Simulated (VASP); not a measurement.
Write the native input for VASP 6.6.1 that does the following.

```
Task                   : single point
Functional             : PBE
Potentials or basis    : VASP PAW PBE potentials, release 64 (Cr_pv, W_sv)
Cutoff                 : 520 eV
k mesh                 : 12 × 12 × 18
Occupations            : gaussian, width 0.1 eV
Spin                   : no spin polarisation
Dipole correction      : no
Further INCAR settings : ALGO = Fast; EDIFF = 1e-07; NBANDS = 26
```

The structure of Cr2W lies in POSCAR:

```
Cr2W
1.0
    4.3709019467      0.0000000000      0.0000000000
   -2.1854509733      3.7853121233      0.0000000000
    0.0000000000      0.0000000000      2.4608489724
Cr W
2 1
Direct
    0.3333333333      0.6666666667      0.5000000000
    0.6666666667      0.3333333333      0.5000000000
    0.0000000000      0.0000000000      0.0000000000
```

The input as run:

INCAR

```
SYSTEM = Cr2W
PREC = Accurate
ENCUT = 520
EDIFF = 1E-7
ISMEAR = 0
SIGMA = 0.1
LREAL = .FALSE.
LASPH = .TRUE.
NELM = 100
ALGO = Fast
ISIF = 2
LWAVE = .FALSE.
LCHARG = .FALSE.
GGA = PE
NBANDS = 26
```

KPOINTS

```
regular mesh
0
G
  12 12 18
  0 0 0
```

Potentials or basis: VASP PAW PBE potentials, release 64 (Cr_pv, W_sv).

Launch:

```bash
$ cat potpaw_PBE.64/Cr_pv/POTCAR potpaw_PBE.64/W_sv/POTCAR > POTCAR
$ mpirun -np 1 vasp_std > vasp.out
```

Results of the run:

- Pressure: 0.2 GPa
- Band gap on the k mesh: zero (bands 19 and 20 overlap by 0.78 eV)

Caveat: spin-orbit coupling is left out, which moves the levels of the heavy elements; the run has no spin polarisation.

It took 6.2 min on 1 thread of Oxide Virtual Turin-like Processor, on a shared host, peak memory 0.27 GiB.
